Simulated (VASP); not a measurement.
# ZrS2 in VASP: a series of runs

Runs on ZrS2. Level: PBE+D3(BJ). Tasks: single point.

All numbers are computed with VASP 6.6.1; they aren't measurements. Logs are shortened: lines on timing, memory, paths and dates and some standing lists are left out, and cuts for length are marked.

### 1 The cell of the first run

The cell holds a slab with vacuum, 3 atoms: a = 3.710 Å, b = 3.710 Å, c = 32.000 Å, α = 90.00°, β = 90.00°, γ = 120.00°.

### 2 Single point, PBE+D3(BJ)

INCAR reads:

```
  PREC = Accurate
  ENCUT = 400
  EDIFF = 1E-6
  ISMEAR = 0
  SIGMA = 0.02
  LREAL = F
  LASPH = T
  NELM = 120
  ALGO = Normal
  ISIF = 2
  LWAVE = F
  LCHARG = F
  LDIPOL = T
  IDIPOL = 3
  DIPOL = 0.5 0.5 0.500
  GGA = PE
  IVDW = 12
  NBANDS = 19
  GGA_COMPAT = F
  NELMDL = -8
```

KPOINTS reads:

```
regular mesh
0
Gamma
  9 9 1
```

POSCAR reads:

```
ZrS2
1.0
    3.7100000000      0.0000000000      0.0000000000
   -1.8550000000      3.2129542480      0.0000000000
    0.0000000000      0.0000000000     32.0000000000
Zr S
1 2
Direct
    0.0000000000      0.0000000000      0.5000000000
    0.3333333333      0.6666666667      0.5426250000
    0.6666666667      0.3333333333      0.4573750000
```

Potentials or basis: VASP PAW PBE potentials, release 64 (Zr_sv, S).

Command:

```bash
cat potpaw_PBE.64/Zr_sv/POTCAR potpaw_PBE.64/S/POTCAR > POTCAR
mpirun -np 1 vasp_std > vasp.out
```

OUTCAR:

```text
PREC = Accurate
   ENCUT = 400
   EDIFF = 1E-6
   ISMEAR = 0
   LREAL = F
   LASPH = T
   NELM = 120
   ISIF = 2
   GGA = PE
   IVDW = 12
   NELMDL = -8
 IVDW          = 12

 ion  position               nearest neighbor table
   1  0.000  0.000  0.500-   2 2.54   3 2.54   2 2.54   3 2.54   3 2.54   2 2.54
   2  0.333  0.667  0.543-   1 2.54   1 2.54   1 2.54
   3  0.667  0.333  0.457-   1 2.54   1 2.54   1 2.54

  LATTYP: Found a hexagonal cell.
 ALAT       =     3.7100000000
 C/A-ratio  =     8.6253369272

  Lattice vectors:

 A1 = (   3.7100000000,   0.0000000000,   0.0000000000)
 A2 = (  -1.8550000000,   3.2129542480,   0.0000000000)
 A3 = (   0.0000000000,   0.0000000000,  32.0000000000)

Analysis of symmetry for initial positions (statically):
=====================================================================
 Subroutine PRICEL returns:
 Original cell was already a primitive cell.

 Routine SETGRP: Setting up the symmetry group for a
 hexagonal supercell.

 Subroutine GETGRP returns: Found 12 space group operations
 (whereof 12 operations were pure point group operations)
 out of a pool of 24 trial point group operations.

The static configuration has the point symmetry D_3d.

Analysis of symmetry for dynamics (positions and initial velocities):
=====================================================================
 Subroutine PRICEL returns:
 Original cell was already a primitive cell.

 Routine SETGRP: Setting up the symmetry group for a
 hexagonal supercell.

 Subroutine GETGRP returns: Found 12 space group operations
 (whereof 12 operations were pure point group operations)
 out of a pool of 24 trial point group operations.

The dynamic configuration has the point symmetry D_3d.

 Subroutine INISYM returns: Found 12 space group operations
 (whereof 12 operations are pure point group operations),
 and found     1 'primitive' translations

----------------------------------------------------------------------------------------

                                     Primitive cell

  volume of cell :     381.4419

  direct lattice vectors                    reciprocal lattice vectors
     3.710000000  0.000000000  0.000000000     0.269541779  0.155620019  0.000000000
    -1.855000000  3.212954248  0.000000000     0.000000000  0.311240037  0.000000000
     0.000000000  0.000000000 32.000000000     0.000000000  0.000000000  0.031250000

  length of vectors
     3.710000000  3.710000000 32.000000000     0.311240037  0.311240037  0.031250000

  position of ions in fractional coordinates (direct lattice)
     0.000000000  0.000000000  0.500000000
     0.333333333  0.666666667  0.542625000
     0.666666667  0.333333333  0.457375000

  ion indices of the primitive-cell ions
   primitive index   ion index
                 1           1
                 2           2
                 3           3

----------------------------------------------------------------------------------------

 KPOINTS: regular mesh

Automatic generation of k-mesh.
 Grid dimensions read from file:
 generate k-points for:    9    9    1

 Generating k-lattice:

  Cartesian coordinates                     Fractional coordinates (reciprocal lattice)
     0.029949087  0.017291113  0.000000000     0.111111111  0.000000000  0.000000000
     0.000000000  0.034582226  0.000000000     0.000000000  0.111111111  0.000000000
     0.000000000  0.000000000  0.031250000     0.000000000  0.000000000  1.000000000

  Length of vectors
     0.034582226  0.034582226  0.031250000

  Shift w.r.t. Gamma in fractional coordinates (k-lattice)
     0.000000000  0.000000000  0.000000000

 Subroutine IBZKPT returns following result:
 ===========================================

 Found     12 irreducible k-points:

 Following reciprocal coordinates:
            Coordinates               Weight
  0.000000  0.000000  0.000000      1.000000
  0.111111  0.000000  0.000000      6.000000
  0.222222 -0.000000  0.000000      6.000000
  0.333333  0.000000  0.000000      6.000000
  0.444444 -0.000000  0.000000      6.000000
  0.111111  0.111111  0.000000      6.000000
  0.222222  0.111111  0.000000     12.000000
  0.333333  0.111111  0.000000     12.000000
  0.444444  0.111111  0.000000      6.000000
  0.222222  0.222222  0.000000      6.000000
  0.333333  0.222222  0.000000     12.000000
  0.333333  0.333333  0.000000      2.000000
   k-points           NKPTS =     12   k-points in BZ     NKDIM =     12   number of bands    NBANDS=     19
   number of dos      NEDOS =    301   number of ions     NIONS =      3
   total plane-waves  NPLWV = 120960
   dimension x,y,z NGX =    24 NGY =   24 NGZ =  210
   dimension x,y,z NGXF=    48 NGYF=   48 NGZF=  420
   ions per type =               1   2
   NGX,Y,Z   is equivalent  to a cutoff of  10.75, 10.75, 10.91 a.u.
   NGXF,Y,Z  is equivalent  to a cutoff of  21.51, 21.51, 21.82 a.u.
 SYSTEM =  unknown system
   PREC   = accura    normal or accurate (medium, high low for compatibility)
   ISTART =      0    job   : 0-new  1-cont  2-samecut
   ICHARG =      2    charge: 1-file 2-atom 10-const
   ISPIN  =      1    spin polarized calculation?
   LNONCOLLINEAR =      F non collinear calculations
   LSORBIT =      F    spin-orbit coupling
   LASPH  =      T    aspherical Exc in radial PAW
   ENCUT  =  400.0 eV  29.40 Ry    5.42 a.u.   6.05  6.05 52.18*2*pi/ulx,y,z
   NELM   =    120;   NELMIN=  2; NELMDL= -8     # of ELM steps
   EDIFF  = 0.1E-05   stopping-criterion for ELM
   LREAL  =      F    real-space projection
   EDIFFG = 0.1E-04   stopping-criterion for IOM
   NSW    =      0    number of steps for IOM
   IBRION =     -1    ionic relax: 0-MD 1-quasi-New 2-CG
   NFREE  =      0    steps in history (QN), initial steepest desc. (CG)
   ISIF   =      2    stress and relaxation
   ISYM   =      2    0-nonsym 1-usesym 2-fastsym
   POTIM  = 0.5000    time-step for ionic-motion
   TEBEG  =    0.0;   TEEND  =   0.0 temperature during run
   PSTRESS=    0.0 pullay stress
   NELECT =      24.0000    total number of electrons
   NUPDOWN=      -1.0000    fix difference up-down
   EMIN   =  10.00;   EMAX   =-10.00  energy-range for DOS
   EFERMI =   0.00;   METHOD = LEGACY
   ISMEAR =     0;   SIGMA  =   0.02  broadening in eV -4-tet -1-fermi 0-gaus
   EFERMI_NEDOS =   21; number of points for ismear=-14 and -15
   IALGO  =     38    algorithm
   IMIX   =      4    mixing-type and parameters
     AMIX     =   0.40;   BMIX     =  1.00
     AMIX_MAG =   1.60;   BMIX_MAG =  1.00
  volume/ion in A,a.u.               =     127.15       858.03
  Fermi-wavevector in a.u.,A,eV,Ry     =   0.651132  1.230461  5.768503  0.423973
  Thomas-Fermi vector in A             =   1.720634
   LORBIT       =      0    0 simple, 1 ext, 2 COOP (PROOUT), +10 PAW based schemes
   GGA     = PE    functional components
   LHFCALC =     F    Hartree Fock is set to
   AEXX    =    0.0000 exact exchange contribution
   IVDW    =    12    specifies the selected vdW correction
   LEPSILON=     F    determine dielectric tensor
   LRPA    =     F    only Hartree local field effects (RPA)
 non-spin polarized calculation
 Gauss-broadening in eV      SIGMA  =   0.02
  energy-cutoff  :      400.00
  volume of cell :      381.44
 maximum number of plane-waves:      6996
   NGX = 13   NGY = 13   NGZ =105

 number of electron      24.0000000 magnetization

 dipolmoment           0.000000      0.000000     -0.000000 electrons x Angstroem

 Free energy of the ion-electron system (eV)
  ---------------------------------------------------
  ext. energy  EPLUGINS =         0.00000000
  ---------------------------------------------------
  free energy    TOTEN  =       -21.37154913 eV

  energy without entropy =      -21.37154913  energy(sigma->0) =      -21.37154913

 E-fermi :  -4.4454     XC(G=0):  -2.0257

 val. band max:       -4.5610090383   @ k =   0.0000   0.0000   0.0000
 cond. band min:      -3.0526056678   @ k =   0.4444  -0.0000   0.0000
 fundamental gap:      1.5084033704
 Fermi energy:        -4.4453759389

 k-point     1 :       0.0000    0.0000    0.0000
  band No.  band energies     occupation
      1     -53.2945      2.00000
      2     -31.3794      2.00000
      3     -31.2239      2.00000
      4     -31.2239      2.00000
      5     -16.9541      2.00000
      6     -15.6221      2.00000
[... 11 lines left out ...]
     18       1.1068      0.00000
     19       1.5193      0.00000

 k-point     2 :       0.1111    0.0000    0.0000
  band No.  band energies     occupation
      1     -53.2925      2.00000
      2     -31.3731      2.00000
      3     -31.2540      2.00000
      4     -31.2303      2.00000
      5     -16.8274      2.00000
      6     -15.6569      2.00000
[... 11 lines left out ...]
     18       1.4109      0.00000
     19       1.7708      0.00000

 k-point     3 :       0.2222   -0.0000    0.0000
  band No.  band energies     occupation
      1     -53.2875      2.00000
      2     -31.3579      2.00000
      3     -31.3282      2.00000
      4     -31.2463      2.00000
      5     -16.4991      2.00000
      6     -15.7364      2.00000
[... 11 lines left out ...]
     18       2.0713      0.00000
     19       2.3587      0.00000

 k-point     4 :       0.3333    0.0000    0.0000
  band No.  band energies     occupation
      1     -53.2818      2.00000
      2     -31.4135      2.00000
      3     -31.3380      2.00000
      4     -31.2643      2.00000
      5     -16.1639      2.00000
      6     -15.7511      2.00000
[... 143 lines left out ...]
     18       3.3376      0.00000
     19       3.3843      0.00000

 k-point    11 :       0.3333    0.2222    0.0000
  band No.  band energies     occupation
      1     -53.2764      2.00000
      2     -31.4340      2.00000
      3     -31.3396      2.00000
      4     -31.3210      2.00000
      5     -15.8873      2.00000
      6     -15.6947      2.00000
[... 11 lines left out ...]
     18       3.4825      0.00000
     19       4.0753      0.00000

 k-point    12 :       0.3333    0.3333    0.0000
  band No.  band energies     occupation
      1     -53.2754      2.00000
      2     -31.3954      2.00000
      3     -31.3954      2.00000
      4     -31.3186      2.00000
      5     -15.7599      2.00000
      6     -15.7599      2.00000
[... 11 lines left out ...]
     18       4.4680      0.00000
     19       4.4752      0.00000

------------------------ aborting loop because EDIFF is reached ----------------------------------------

 vacuum level on the upper side and lower side of the slab       (xc-potential included)        -0.007        -0.007

 Edisp (eV)   -0.72372

 E8    (eV) :    -0.3284

  FORCE on cell =-STRESS in cart. coord.  units (eV):
  Direction    XX          YY          ZZ          XY          YZ          ZX
  --------------------------------------------------------------------------------------
  -------------------------------------------------------------------------------------
  Total       0.24908     0.24908     1.96135     0.00000     0.00000    -0.00000
  in kB       1.04624     1.04624     8.23827     0.00000     0.00000    -0.00000
  external pressure =        3.44 kB  Pullay stress =        0.00 kB

 VOLUME and BASIS-vectors are now :
 -----------------------------------------------------------------------------
  energy-cutoff  :      400.00
  volume of cell :      381.44
      direct lattice vectors                 reciprocal lattice vectors
     3.710000000  0.000000000  0.000000000     0.269541779  0.155620019  0.000000000
    -1.855000000  3.212954248  0.000000000     0.000000000  0.311240037  0.000000000
     0.000000000  0.000000000 32.000000000     0.000000000  0.000000000  0.031250000

 POSITION                                       TOTAL-FORCE (eV/Angst)
 -----------------------------------------------------------------------------------
      0.00000      0.00000     16.00000         0.000000      0.000000      0.000000
     -0.00000      2.14197     17.36400        -0.000000     -0.000000      0.736124
      1.85500      1.07098     14.63600        -0.000000      0.000000     -0.736124
 -----------------------------------------------------------------------------------
    total drift:                               -0.000000      0.000000      0.000000

  FREE ENERGIE OF THE ION-ELECTRON SYSTEM (eV)
  ---------------------------------------------------
  free  energy   TOTEN  =       -22.0952661046 eV

  energy  without entropy=      -22.0952661046  energy(sigma->0) =      -22.09526610

 vacuum level on the upper side and lower side of the slab         1.942         1.942
```

Wall time 2.5 min (1 thread of Intel Xeon Platinum 8488C (Sapphire Rapids), shared host); peak memory 0.35 GiB.

What came out:

- Free energy: -22.0953 eV
- Largest force: 0.736 eV/Å
- Band gap on the k mesh: 1.51 eV (least direct gap 1.72 eV)
- Dispersion energy per atom: -0.241 eV

Forces on the atoms (eV/Å):
```
Zr   0.000  0.000  0.000
S    0.000  0.000  0.736
S    0.000  0.000 -0.736
```

Levels at points of the mesh, in eV from the valence-band top:
```tsv
k point	band 10	band 11	band 12	band 13	band 14	band 15
(0.00, 0.00, 0.00)	-0.63	0.00	0.00	1.72	1.72	2.98
```

### 3 Single point, PBE+D3(BJ)

INCAR reads:

```
ALGO = Normal
DIPOL = 0.5 0.5 0.500
EDIFF = 1E-6
ENCUT = 400
GGA = PE
GGA_COMPAT = F
IDIPOL = 3
ISIF = 2
ISMEAR = 0
IVDW = 12
LASPH = T
LCHARG = T
LDIPOL = T
LELF = T
LREAL = F
LVACPOTAV = T
LVHAR = T
LWAVE = F
NBANDS = 19
NELM = 120
NELMDL = -8
PREC = Accurate
SIGMA = 0.02
```

KPOINTS reads:

```
k-points
0
Gamma
  9 9 1
```

POSCAR reads:

```
ZrS2
1.0
    3.7100000000      0.0000000000      0.0000000000
   -1.8550000000      3.2129542480      0.0000000000
    0.0000000000      0.0000000000     32.0000000000
Zr S
1 2
Direct
    0.0000000000      0.0000000000      0.5000000000
    0.3333333333      0.6666666667      0.5445937500
    0.6666666667      0.3333333333      0.4554062500
```

Potentials or basis: VASP PAW PBE potentials, release 64 (Zr_sv, S).

Command:

```bash
cat potpaw_PBE.64/Zr_sv/POTCAR potpaw_PBE.64/S/POTCAR > POTCAR
mpirun -np 1 vasp_std > vasp.out
```

Run time: 2.5 min. Hardware: 1 thread of Intel Xeon Platinum 8488C (Sapphire Rapids), shared host; peak memory 0.36 GiB.

The run converged. Its results:

| Property | Result |
| --- | --- |
| Free energy | -22.1437 eV |
| Largest force | 0.039 eV/Å |
| Band gap on the k mesh | 1.32 eV (least direct gap 1.71 eV) |
| Dispersion energy per atom | -0.238 eV |
| Ionisation potential of the upper face | 6.50 eV |

Forces in eV/Å, atoms in the order of the input:
```
Zr   0.000  0.000  0.000
S    0.000  0.000  0.039
S    0.000  0.000 -0.039
```

Levels at points of the mesh, in eV from the valence-band top:
```tsv
k point	band 10	band 11	band 12	band 13	band 14	band 15
(0.00, 0.00, 0.00)	-0.70	0.00	0.00	1.71	1.71	2.73
```

### 4 Single point, PBE+D3(BJ)

INCAR reads:

```
ALGO = Normal
DIPOL = 0.5 0.5 0.500
EDIFF = 1E-6
ENCUT = 400
GGA = PE
GGA_COMPAT = False
IDIPOL = 3
ISIF = 2
ISMEAR = 0
IVDW = 12
LASPH = True
LCHARG = False
LDIPOL = True
LREAL = False
LWAVE = False
NBANDS = 19
NELM = 120
NELMDL = -8
PREC = Accurate
SIGMA = 0.02
```

KPOINTS is that of step 3.

POSCAR reads:

```
ZrS2
1.0
    3.7100000000      0.0000000000      0.0000000000
   -1.8550000000      3.2129542480      0.0000000000
    0.0000000000      0.0000000000     32.0000000000
Zr S
1 2
Direct
    0.0000000000      0.0000000000      0.5000000000
    0.3333333333      0.6666666667      0.5465781250
    0.6666666667      0.3333333333      0.4534218750
```

Command:

```bash
cat potpaw_PBE.64/Zr_sv/POTCAR potpaw_PBE.64/S/POTCAR > POTCAR
mpirun -np 1 vasp_std > vasp.out
```

It took 2.1 min on 1 thread of Intel Xeon Platinum 8488C (Sapphire Rapids), shared host; peak memory 0.36 GiB.

The run converged. Its results:

| Quantity | Value |
| --- | --- |
| Free energy | -22.1058 eV |
| Largest force | 0.627 eV/Å |
| Band gap on the k mesh | 1.13 eV (least direct gap 1.67 eV) |
| Dispersion energy per atom | -0.235 eV |

Forces in eV/Å, atoms in the order of the input:
```
Zr   0.000  0.000  0.000
S    0.000  0.000 -0.627
S    0.000  0.000  0.627
```

Levels at points of the mesh, in eV from the valence-band top:
```
           k point  band 9  band 10  band 11  band 12  band 13  band 14  band 15  band 16
(0.00, 0.00, 0.00)   -2.42    -0.79     0.00     0.00     1.67     1.67     2.46     4.96
```

### 5 Summary

| cell | gap on the mesh (eV) | largest force (eV/Å) |
| --- | --- | --- |
| as given, atomic positions A | 1.51 | 0.74 |
| as given, atomic positions B | 1.32 | 0.04 |
| as given, atomic positions C | 1.13 | 0.63 |

Alike in all rows: task single point; level PBE+D3(BJ); potentials or basis VASP PAW PBE potentials, release 64 (Zr_sv, S); no spin polarisation; k mesh 9 × 9 × 1; cutoff (eV) 400; smearing gaussian 0.02 eV.

Total energies depend on the potentials used, so only differences within one code and one set of settings carry meaning.
